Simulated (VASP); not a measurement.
# C (R-3m) in VASP: a series of runs

C is run at these levels: PBEsol; tasks: electric field gradients.

Program: VASP 6.6.1. These are calculated values, not measurements. Logs are shortened: lines on timing, memory, paths and dates and some standing lists are left out, and cuts for length are marked.

## 1. The cell of the first run

Symmetry: R-3m, No. 166, trigonal system. The conventional cell has a = 2.423 Å, b = 2.423 Å, c = 9.905 Å, α = 90.00°, β = 90.00°, γ = 120.00°. C (site symmetry 3m) has 3 C at 1.40 Å within 1.9 Å.

## 2. Electric field gradients, PBEsol (8.39 Å³/atom)

INCAR reads:

```
PREC = Accurate
ENCUT = 520
EDIFF = 1E-8
ISMEAR = -1
SIGMA = 0.03
LREAL = False
LASPH = True
NELM = 80
ALGO = Normal
ISIF = 2
LWAVE = False
LCHARG = False
GGA = PS
LEFG = True
NBANDS = 11
```

KPOINTS reads:

```
Automatic mesh
0
Gamma
  17 17 17
```

POSCAR reads:

```
C
1.0
    1.2114293613      0.6994190678      3.3017754180
   -1.2114293613      0.6994190678      3.3017754180
    0.0000000000     -1.3988381357      3.3017754180
C
2
Direct
    0.1640000000      0.1640000000      0.1640000000
    0.8360000000      0.8360000000      0.8360000000
```

Potentials or basis: VASP PAW PBE potentials, release 64 (C).

The run is started by

```
cat potpaw_PBE.64/C/POTCAR > POTCAR
mpirun -np 1 vasp_std > vasp.out
```

OUTCAR:

```text
PREC = Accurate
   ENCUT = 520
   EDIFF = 1E-8
   ISMEAR = -1
   LREAL = False
   LASPH = True
   NELM = 80
   ISIF = 2
   GGA = PS

 ion  position               nearest neighbor table
   1  0.164  0.164  0.164-   2 1.40   2 1.40   2 1.40
   2  0.836  0.836  0.836-   1 1.40   1 1.40   1 1.40

  LATTYP: Found a trigonal (rhomboedric) cell.
 ALAT       =     3.5858707507
 COS(alpha) =     0.7717362630

  Lattice vectors:

 A1 = (   1.2114293613,   0.6994190678,   3.3017754180)
 A2 = (  -1.2114293613,   0.6994190678,   3.3017754180)
 A3 = (   0.0000000000,  -1.3988381357,   3.3017754180)

Analysis of symmetry for initial positions (statically):
=====================================================================
 Subroutine PRICEL returns:
 Original cell was already a primitive cell.

 Routine SETGRP: Setting up the symmetry group for a
 trigonal (rhombohedral) supercell.

 Subroutine GETGRP returns: Found 12 space group operations
 (whereof 12 operations were pure point group operations)
 out of a pool of 12 trial point group operations.

The static configuration has the point symmetry D_3d.

Analysis of symmetry for dynamics (positions and initial velocities):
=====================================================================
 Subroutine PRICEL returns:
 Original cell was already a primitive cell.

 Routine SETGRP: Setting up the symmetry group for a
 trigonal (rhombohedral) supercell.

 Subroutine GETGRP returns: Found 12 space group operations
 (whereof 12 operations were pure point group operations)
 out of a pool of 12 trial point group operations.

The dynamic configuration has the point symmetry D_3d.

 Subroutine INISYM returns: Found 12 space group operations
 (whereof 12 operations are pure point group operations),
 and found     1 'primitive' translations

----------------------------------------------------------------------------------------

                                     Primitive cell

  volume of cell :      16.7855

  direct lattice vectors                    reciprocal lattice vectors
     1.211429361  0.699419068  3.301775418     0.412735580  0.238292998  0.100955786
    -1.211429361  0.699419068  3.301775418    -0.412735580  0.238292998  0.100955786
     0.000000000 -1.398838136  3.301775418     0.000000000 -0.476585996  0.100955786

  length of vectors
     3.585870751  3.585870751  3.585870751     0.487161454  0.487161454  0.487161454

  position of ions in fractional coordinates (direct lattice)
     0.164000000  0.164000000  0.164000000
     0.836000000  0.836000000  0.836000000

  ion indices of the primitive-cell ions
   primitive index   ion index
                 1           1
                 2           2

----------------------------------------------------------------------------------------

 KPOINTS: Automatic mesh

Automatic generation of k-mesh.
 Grid dimensions read from file:
 generate k-points for:   17   17   17

 Generating k-lattice:

  Cartesian coordinates                     Fractional coordinates (reciprocal lattice)
     0.024278564  0.014017235  0.005938576     0.058823529  0.000000000  0.000000000
    -0.024278564  0.014017235  0.005938576     0.000000000  0.058823529  0.000000000
     0.000000000 -0.028034470  0.005938576     0.000000000  0.000000000  0.058823529

  Length of vectors
     0.028656556  0.028656556  0.028656556

  Shift w.r.t. Gamma in fractional coordinates (k-lattice)
     0.000000000  0.000000000  0.000000000

 Subroutine IBZKPT returns following result:
 ===========================================

 Found    489 irreducible k-points:

 Following reciprocal coordinates:
            Coordinates               Weight
  0.000000  0.000000  0.000000      1.000000
  0.058824  0.000000 -0.000000      6.000000
  0.117647  0.000000 -0.000000      6.000000
  0.176471  0.000000  0.000000      6.000000
  0.235294  0.000000 -0.000000      6.000000
  0.294118  0.000000 -0.000000      6.000000
[... 16 lines left out ...]
 -0.176471  0.058824  0.000000     12.000000
 -0.117647  0.058824 -0.000000     12.000000
 [... further k-points ...]
   k-points           NKPTS =    489   k-points in BZ     NKDIM =    489   number of bands    NBANDS=     11
   number of dos      NEDOS =    301   number of ions     NIONS =      2
   total plane-waves  NPLWV =  21952
   dimension x,y,z NGX =    28 NGY =   28 NGZ =   28
   dimension x,y,z NGXF=    56 NGYF=   56 NGZF=   56
   ions per type =               2
   NGX,Y,Z   is equivalent  to a cutoff of  12.98, 12.98, 12.98 a.u.
   NGXF,Y,Z  is equivalent  to a cutoff of  25.96, 25.96, 25.96 a.u.
 SYSTEM =  unknown system
   PREC   = accura    normal or accurate (medium, high low for compatibility)
   ISTART =      0    job   : 0-new  1-cont  2-samecut
   ICHARG =      2    charge: 1-file 2-atom 10-const
   ISPIN  =      1    spin polarized calculation?
   LNONCOLLINEAR =      F non collinear calculations
   LSORBIT =      F    spin-orbit coupling
   LASPH  =      T    aspherical Exc in radial PAW
   ENCUT  =  520.0 eV  38.22 Ry    6.18 a.u.   6.67  6.67  6.67*2*pi/ulx,y,z
   NELM   =     80;   NELMIN=  2; NELMDL= -5     # of ELM steps
   EDIFF  = 0.1E-07   stopping-criterion for ELM
   LREAL  =      F    real-space projection
   EDIFFG = 0.1E-06   stopping-criterion for IOM
   NSW    =      0    number of steps for IOM
   IBRION =     -1    ionic relax: 0-MD 1-quasi-New 2-CG
   NFREE  =      0    steps in history (QN), initial steepest desc. (CG)
   ISIF   =      2    stress and relaxation
   ISYM   =      2    0-nonsym 1-usesym 2-fastsym
   POTIM  = 0.5000    time-step for ionic-motion
   TEBEG  =    0.0;   TEEND  =   0.0 temperature during run
   PSTRESS=    0.0 pullay stress
   NELECT =       8.0000    total number of electrons
   NUPDOWN=      -1.0000    fix difference up-down
   EMIN   =  10.00;   EMAX   =-10.00  energy-range for DOS
   EFERMI =   0.00;   METHOD = LEGACY
   ISMEAR =    -1;   SIGMA  =   0.03  broadening in eV -4-tet -1-fermi 0-gaus
   EFERMI_NEDOS =   21; number of points for ismear=-14 and -15
   IALGO  =     38    algorithm
   IMIX   =      4    mixing-type and parameters
     AMIX     =   0.40;   BMIX     =  1.00
     AMIX_MAG =   1.60;   BMIX_MAG =  1.00
  volume/ion in A,a.u.               =       8.39        56.64
  Fermi-wavevector in a.u.,A,eV,Ry     =   1.278773  2.416530 22.249060  1.635260
  Thomas-Fermi vector in A             =   2.411296
   LORBIT       =      0    0 simple, 1 ext, 2 COOP (PROOUT), +10 PAW based schemes
   GGA     = PS    functional components
   LHFCALC =     F    Hartree Fock is set to
   AEXX    =    0.0000 exact exchange contribution
   IVDW    =     0    specifies the selected vdW correction
   LEPSILON=     F    determine dielectric tensor
   LRPA    =     F    only Hartree local field effects (RPA)
 non-spin polarized calculation
  energy-cutoff  :      520.00
  volume of cell :       16.79
 maximum number of plane-waves:       468
   NGX = 13   NGY = 13   NGZ = 13

 number of electron       8.0000000 magnetization

 Free energy of the ion-electron system (eV)
  ---------------------------------------------------
  ext. energy  EPLUGINS =         0.00000000
  ---------------------------------------------------
  free energy    TOTEN  =       -19.22651320 eV

  energy without entropy =      -19.22650911  energy(sigma->0) =      -19.22651115

 E-fermi :   5.1098     XC(G=0): -10.7681

 val. band max:        4.9217420913   @ k =  -0.1765   0.4706   0.1176
 cond. band min:       5.2979006786   @ k =  -0.1765   0.4706   0.1176
 fundamental gap:      0.3761585873
 Fermi energy:         5.1097587935

 k-point     1 :       0.0000    0.0000    0.0000
  band No.  band energies     occupation
      1     -14.9864      2.00000
      2      -1.7714      2.00000
      3       2.1502      2.00000
      4       2.1502      2.00000
      5       8.9634      0.00000
      6      13.7502      0.00000
      7      13.7502      0.00000
      8      17.1051      0.00000
      9      19.0229      0.00000
     10      28.1769      0.00000
     11      31.4287      0.00000

 k-point     2 :       0.0588    0.0000   -0.0000
  band No.  band energies     occupation
      1     -14.8999      2.00000
      2      -1.6838      2.00000
      3       1.8107      2.00000
      4       1.9651      2.00000
      5       9.0838      0.00000
      6      13.8017      0.00000
      7      14.1216      0.00000
      8      16.7942      0.00000
      9      19.1573      0.00000
     10      28.4671      0.00000
     11      30.6834      0.00000
[... 295 lines left out ...]
 k-point    24 :      -0.1176    0.0588   -0.0000
  band No.  band energies     occupation
      1     -14.3897      2.00000
      2      -1.1048      2.00000
      3       0.1673      2.00000
      4       0.9640      2.00000
      5       9.6817      0.00000
      6      14.0717      0.00000
      7      15.1579      0.00000
      8      15.8251      0.00000
      9      20.0908      0.00000
     10      27.0442      0.00000
     11      29.8859      0.00000

 [... further k-points ...]
[... 5 lines left out ...]
  --------------------------------------------------------------------------------------
  -------------------------------------------------------------------------------------
  Total        2.2017380      2.2017380      0.1320443      0.0000000     -0.0000000      0.0000000
  in kB      210.1560390    210.1560390     12.6036395      0.0000000     -0.0000000      0.0000000
  external PRESSURE =     144.3052391 kB  Pullay stress =       0.0000000 kB

 VOLUME and BASIS-vectors are now :
 -----------------------------------------------------------------------------
  energy-cutoff  :      520.00
  volume of cell :       16.79
      direct lattice vectors                 reciprocal lattice vectors
     1.211429361  0.699419068  3.301775418     0.412735580  0.238292998  0.100955786
    -1.211429361  0.699419068  3.301775418    -0.412735580  0.238292998  0.100955786
     0.000000000 -1.398838136  3.301775418     0.000000000 -0.476585996  0.100955786

 POSITION                                       TOTAL-FORCE (eV/Angst)
 -----------------------------------------------------------------------------------
      0.00000     -0.00000      1.62447         0.000000     -0.000000      0.845858
      0.00000     -0.00000      8.28085         0.000000      0.000000     -0.845858
 -----------------------------------------------------------------------------------
    total drift:                                0.000000     -0.000000      0.000000

  FREE ENERGIE OF THE ION-ELECTRON SYSTEM (eV)
  ---------------------------------------------------
  free  energy   TOTEN  =       -19.2265131971 eV

  energy  without entropy=      -19.2265091115  energy(sigma->0) =      -19.22651115

 Electric field gradients (V/A^2)
---------------------------------------------------------------------
 ion       V_xx      V_yy      V_zz      V_xy      V_xz      V_yz
---------------------------------------------------------------------
   1     -17.170   -17.170    34.339     0.000     0.000     0.000
   2     -17.170   -17.170    34.339     0.000    -0.000     0.000
---------------------------------------------------------------------

 Electric field gradients after diagonalization (V/A^2)
 (convention: |V_zz| > |V_xx| > |V_yy|)
----------------------------------------------------------------------
 ion       V_xx      V_yy      V_zz     asymmetry (V_yy - V_xx)/ V_zz
----------------------------------------------------------------------
   1     -17.170   -17.170    34.339       0.000
   2     -17.170   -17.170    34.339       0.000
----------------------------------------------------------------------

           NMR quadrupolar parameters

 Cq : quadrupolar parameter    Cq=e*Q*V_zz/h
 eta: asymmetry parameters     (V_yy - V_xx)/ V_zz
 Q  : nuclear electric quadrupole moment in mb (millibarn)
----------------------------------------------------------------------
 ion       Cq(MHz)       eta       Q (mb)
----------------------------------------------------------------------
   1       0.083       0.000       1.000
   2       0.083       0.000       1.000
----------------------------------------------------------------------
```

Run time: 92 s. Hardware: 1 thread of AMD EPYC 9R45 (Zen 5), shared host; peak memory 0.17 GiB.

Results:

```
Free energy                             : -19.2265 eV
Pressure                                : 14.4 GPa
Largest force                           : 0.846 eV/Å
Largest electric field gradient by atom : C +34.3 V/Å²
```

Forces in eV/Å, atoms in the order of the input:
```
C    0.000  0.000  0.846
C    0.000  0.000 -0.846
```

Stress tensor (GPa, compression positive):
```
21.02  0.00  0.00
 0.00 21.02  0.00
 0.00  0.00  1.26
```

Electric field gradients, principal values (V/Å²):
| atom | least | middle | greatest (by size) |
| --- | --- | --- | --- |
| 1 C | -17.170 | -17.170 | 34.339 |
| 2 C | -17.170 | -17.170 | 34.339 |

Caveat: the stress differs along the axes, from 1 to 21 GPa; this functional lacks dispersion, which binds layers or chains, so the pressure and a relaxed spacing across them are unreliable; without QUAD_EFG the Cq values of the log hold for a quadrupole moment of 1 mb, not for the nuclei; the PAW data sets were made with another functional, which shifts forces and pressure a little.

## 3. Electric field gradients, PBEsol (equal xx and yy strain of -2 %)

INCAR reads:

```
ALGO = Normal
EDIFF = 1E-8
ENCUT = 520
GGA = PS
ISIF = 2
ISMEAR = -1
LASPH = True
LCHARG = False
LEFG = True
LREAL = False
LWAVE = False
NBANDS = 11
NELM = 80
PREC = Accurate
SIGMA = 0.03
```

KPOINTS reads:

```
k-points
0
Gamma
  17 17 17
```

POSCAR reads:

```
C
1.0
    1.2034658196      0.6948213149      3.3470108394
   -1.2034658196      0.6948213149      3.3470108394
    0.0000000000     -1.3896426297      3.3470108394
C
2
Direct
    0.1640000000      0.1640000000      0.1640000000
    0.8360000000      0.8360000000      0.8360000000
```

Potentials or basis: VASP PAW PBE potentials, release 64 (C).

The run is started by

```
cat potpaw_PBE.64/C/POTCAR > POTCAR
mpirun -np 1 vasp_std > vasp.out
```

OUTCAR:

```text
EDIFF = 1E-8
   ENCUT = 520
   GGA = PS
   ISIF = 2
   ISMEAR = -1
   LASPH = True
   LREAL = False
   NELM = 80
   PREC = Accurate

 ion  position               nearest neighbor table
   1  0.164  0.164  0.164-   2 1.39   2 1.39   2 1.39
   2  0.836  0.836  0.836-   1 1.39   1 1.39   1 1.39

  LATTYP: Found a trigonal (rhomboedric) cell.
 ALAT       =     3.6240292766
 COS(alpha) =     0.7794464152

  Lattice vectors:

 A1 = (   1.2034658196,   0.6948213149,   3.3470108394)
 A2 = (  -1.2034658196,   0.6948213149,   3.3470108394)
 A3 = (   0.0000000000,  -1.3896426297,   3.3470108394)

Analysis of symmetry for initial positions (statically):
=====================================================================
 Subroutine PRICEL returns:
 Original cell was already a primitive cell.

 Routine SETGRP: Setting up the symmetry group for a
 trigonal (rhombohedral) supercell.

 Subroutine GETGRP returns: Found 12 space group operations
 (whereof 12 operations were pure point group operations)
 out of a pool of 12 trial point group operations.
[... 523 lines left out ...]
    -1.203465820  0.694821315  3.347010839    -0.415466723  0.239869824  0.099591352
     0.000000000 -1.389642630  3.347010839     0.000000000 -0.479739648  0.099591352

 POSITION                                       TOTAL-FORCE (eV/Angst)
 -----------------------------------------------------------------------------------
      0.00000      0.00000      1.64673         0.000000      0.000000      0.857187
      0.00000      0.00000      8.39430         0.000000     -0.000000     -0.857187
 -----------------------------------------------------------------------------------
    total drift:                                0.000000     -0.000000      0.000000

  FREE ENERGIE OF THE ION-ELECTRON SYSTEM (eV)
  ---------------------------------------------------
  free  energy   TOTEN  =       -19.1924300486 eV

  energy  without entropy=      -19.1924284987  energy(sigma->0) =      -19.19242927

 Electric field gradients (V/A^2)
---------------------------------------------------------------------
 ion       V_xx      V_yy      V_zz      V_xy      V_xz      V_yz
---------------------------------------------------------------------
   1     -17.734   -17.734    35.467     0.000     0.000    -0.000
   2     -17.734   -17.734    35.467    -0.000     0.000    -0.000
---------------------------------------------------------------------

 Electric field gradients after diagonalization (V/A^2)
 (convention: |V_zz| > |V_xx| > |V_yy|)
----------------------------------------------------------------------
 ion       V_xx      V_yy      V_zz     asymmetry (V_yy - V_xx)/ V_zz
----------------------------------------------------------------------
   1     -17.734   -17.734    35.467       0.000
   2     -17.734   -17.734    35.467       0.000
----------------------------------------------------------------------

           NMR quadrupolar parameters

 Cq : quadrupolar parameter    Cq=e*Q*V_zz/h
 eta: asymmetry parameters     (V_yy - V_xx)/ V_zz
 Q  : nuclear electric quadrupole moment in mb (millibarn)
----------------------------------------------------------------------
 ion       Cq(MHz)       eta       Q (mb)
----------------------------------------------------------------------
   1       0.086       0.000       1.000
   2       0.086       0.000       1.000
----------------------------------------------------------------------
```

Run time: 95 s. Hardware: 1 thread of AMD EPYC 9R45 (Zen 5), shared host; peak memory 0.17 GiB.

What came out:

| Item | Value |
| --- | --- |
| Free energy | -19.1924 eV |
| Pressure | 20.6 GPa |
| Largest force | 0.857 eV/Å |
| Largest electric field gradient by atom | C +35.5 V/Å² |

Forces in eV/Å, atoms in the order of the input:
```
C    0.000  0.000  0.857
C    0.000  0.000 -0.857
```

Electric field gradients, principal values (V/Å²):
| atom | least | middle | greatest (by size) |
| --- | --- | --- | --- |
| 1 C | -17.734 | -17.734 | 35.467 |
| 2 C | -17.734 | -17.734 | 35.467 |

Caveat: the cell differs from its parent crystal (equal xx and yy strain of -2 %); the stress differs along the axes, from 1 to 30 GPa; this functional lacks dispersion, which binds layers or chains, so the pressure and a relaxed spacing across them are unreliable; without QUAD_EFG the Cq values of the log hold for a quadrupole moment of 1 mb, not for the nuclei; the PAW data sets were made with another functional, which shifts forces and pressure a little.

[end of part 1 of 2]
